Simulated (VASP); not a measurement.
# LiZn (I4_1/amd) in VASP: a series of runs, part 2 of 2

VASP 6.6.1. The steps go on from the part before.

**3. Electric field gradients, LDA (zz strain of -1 %)**

File INCAR:

```
SYSTEM = LiZn
PREC     = Accurate       ! precision mode
ENCUT    = 520            ! plane-wave cutoff, eV
EDIFF    = 1E-8           ! SCF threshold, eV
ISMEAR   = -1             ! smearing method
SIGMA    = 0.08           ! smearing width, eV
LREAL    = .False.        ! projectors in reciprocal space
LASPH    = .True.         ! aspherical terms in the spheres
NELM     = 60             ! most SCF steps
ALGO     = Normal         ! electronic algorithm
ISIF     = 2              ! what is computed and relaxed
LWAVE    = .False.        ! write WAVECAR
LCHARG   = .False.        ! write CHGCAR
GGA      = CA             ! functional
LEFG     = .True.       
NBANDS   = 23             ! bands
```

File KPOINTS:

```
Automatic mesh
0
Gamma
  9 9 9
  0 0 0
```

File POSCAR:

```
LiZn
1.0
    0.0000000000      3.1110000000      3.0798900000
    3.1110000000      0.0000000000      3.0798900000
    3.1110000000      3.1110000000      0.0000000000
Li Zn
2 2
Direct
    0.5000000000      0.5000000000      0.5000000000
    0.7500000000      0.7500000000      0.7500000000
    0.0000000000      0.0000000000      0.0000000000
    0.2500000000      0.2500000000      0.2500000000
```

Potentials or basis: VASP PAW LDA potentials, release 64 (Li_sv, Zn).

On the command line:

```console
> cat potpaw_LDA.64/Li_sv/POTCAR potpaw_LDA.64/Zn/POTCAR > POTCAR
> mpirun -np 1 vasp_std > vasp.out
```

OUTCAR:

```text
SYSTEM = LiZn
   PREC = Accurate
   ENCUT = 520
   EDIFF = 1E-8
   ISMEAR = -1
   LREAL = .False.
   LASPH = .True.
   NELM = 60
   ISIF = 2
   GGA = CA

 ion  position               nearest neighbor table
   1  0.500  0.500  0.500-   4 2.69   4 2.69   4 2.69   4 2.69
   2  0.750  0.750  0.750-   3 2.69   3 2.69   3 2.69   3 2.69
   3  0.000  0.000  0.000-   2 2.69   4 2.69   2 2.69   2 2.69   4 2.69   2 2.69   4 2.69   4 2.69

   4  0.250  0.250  0.250-   3 2.69   1 2.69   3 2.69   1 2.69   3 2.69   3 2.69   1 2.69   1 2.69

  LATTYP: Found a body centered tetragonal cell.
 ALAT       =     4.3996183925
 C/A-ratio  =     1.4000714267

  Lattice vectors:

 A1 = (   0.0000000000,  -3.1110000000,  -3.0798900000)
 A2 = (   0.0000000000,   3.1110000000,  -3.0798900000)
 A3 = (   3.1110000000,   0.0000000000,   3.0798900000)

Analysis of symmetry for initial positions (statically):
=====================================================================
 Subroutine PRICEL returns:
 Original cell was already a primitive cell.

[... 830 lines left out ...]
      4.66650      4.66650      4.61984        -0.000000     -0.000000      0.000000
      0.00000      0.00000      0.00000         0.000000      0.000000      0.000000
      1.55550      1.55550      1.53994        -0.000000     -0.000000      0.000000
 -----------------------------------------------------------------------------------
    total drift:                                0.000000      0.000000      0.000000

  FREE ENERGIE OF THE ION-ELECTRON SYSTEM (eV)
  ---------------------------------------------------
  free  energy   TOTEN  =        -8.6883974426 eV

  energy  without entropy=       -8.6651835815  energy(sigma->0) =       -8.67679051

 Electric field gradients (V/A^2)
---------------------------------------------------------------------
 ion       V_xx      V_yy      V_zz      V_xy      V_xz      V_yz
---------------------------------------------------------------------
   1       0.013     0.013    -0.026    -0.003    -0.004    -0.004
   2       0.013     0.013    -0.026    -0.003    -0.004    -0.004
   3      -0.105    -0.105     0.210    -0.004    -0.005    -0.005
   4      -0.105    -0.105     0.210    -0.004    -0.005    -0.005
---------------------------------------------------------------------

 Electric field gradients after diagonalization (V/A^2)
 (convention: |V_zz| > |V_xx| > |V_yy|)
----------------------------------------------------------------------
 ion       V_xx      V_yy      V_zz     asymmetry (V_yy - V_xx)/ V_zz
----------------------------------------------------------------------
   1       0.017     0.010    -0.027       0.224
   2       0.017     0.010    -0.027       0.224
   3      -0.109    -0.101     0.210       0.040
   4      -0.109    -0.101     0.210       0.040
----------------------------------------------------------------------

           NMR quadrupolar parameters

 Cq : quadrupolar parameter    Cq=e*Q*V_zz/h
 eta: asymmetry parameters     (V_yy - V_xx)/ V_zz
 Q  : nuclear electric quadrupole moment in mb (millibarn)
----------------------------------------------------------------------
 ion       Cq(MHz)       eta       Q (mb)
----------------------------------------------------------------------
   1      -0.000       0.224       1.000
   2      -0.000       0.224       1.000
   3       0.001       0.040       1.000
   4       0.001       0.040       1.000
----------------------------------------------------------------------
```

OSZICAR:

```text
N       E                     dE             d eps       ncg     rms          rms(c)
DAV:   1     0.161448127784E+03    0.16145E+03   -0.14538E+04  3450   0.174E+03
DAV:   2     0.588035944109E+01   -0.15557E+03   -0.14960E+03  3478   0.338E+02
DAV:   3    -0.864841541103E+01   -0.14529E+02   -0.14280E+02  5991   0.830E+01
DAV:   4    -0.929959768859E+01   -0.65118E+00   -0.64623E+00  4135   0.149E+01
DAV:   5    -0.931090071801E+01   -0.11303E-01   -0.11302E-01  4967   0.197E+00    0.401E+00
DAV:   6    -0.875297506055E+01    0.55793E+00   -0.28802E+00  4381   0.284E+01    0.270E+00
DAV:   7    -0.870540467707E+01    0.47570E-01   -0.23623E-01  4062   0.685E+00    0.977E-01
DAV:   8    -0.868920161901E+01    0.16203E-01   -0.16912E-02  4227   0.117E+00    0.160E-01
DAV:   9    -0.868843826330E+01    0.76336E-03   -0.15666E-03  5154   0.401E-01    0.544E-02
DAV:  10    -0.868839869244E+01    0.39571E-04   -0.22297E-04  4171   0.100E-01    0.122E-02
DAV:  11    -0.868839735527E+01    0.13372E-05   -0.18610E-05  4978   0.478E-02    0.817E-03
DAV:  12    -0.868839751732E+01   -0.16205E-06   -0.87726E-07  4171   0.684E-03    0.302E-03
DAV:  13    -0.868839744302E+01    0.74299E-07   -0.99220E-08  4609   0.261E-03    0.482E-04
DAV:  14    -0.868839744262E+01    0.40154E-09   -0.21824E-09  2586   0.333E-04
   1 F= -.86883974E+01 E0= -.86767905E+01  d E =-.232139E-01
```

stdout:

```text
POSCAR found type information on POSCAR LiZn
 POSCAR found :  2 types and       4 ions
 scaLAPACK will be used
 LDA part: xc-table for (Slater(with rela. corr.)+CA(PZ))
 , standard interpolation
 POSCAR, INCAR and KPOINTS ok, starting setup
 FFT: planning ... GRIDC
 FFT: planning ... GRID_SOFT
 FFT: planning ... GRID
 WAVECAR not read
 entering main loop
ion   1

ion   2

ion   3

ion   4
```

Run time: 2.5 min. Hardware: 1 thread of Intel Xeon 8481C, shared host; peak memory 0.22 GiB.

Results:

| Quantity | Value |
| --- | --- |
| Free energy | -8.6884 eV |
| Band gap on the k mesh | zero (bands 15 and 16 overlap by 4.52 eV) |
| Largest electric field gradient by atom | Li -0.03; Zn +0.21 V/Å² |

Caveat: the cell differs from its parent crystal (zz strain of -1 %); without QUAD_EFG the Cq values of the log hold for a quadrupole moment of 1 mb, not for the nuclei.
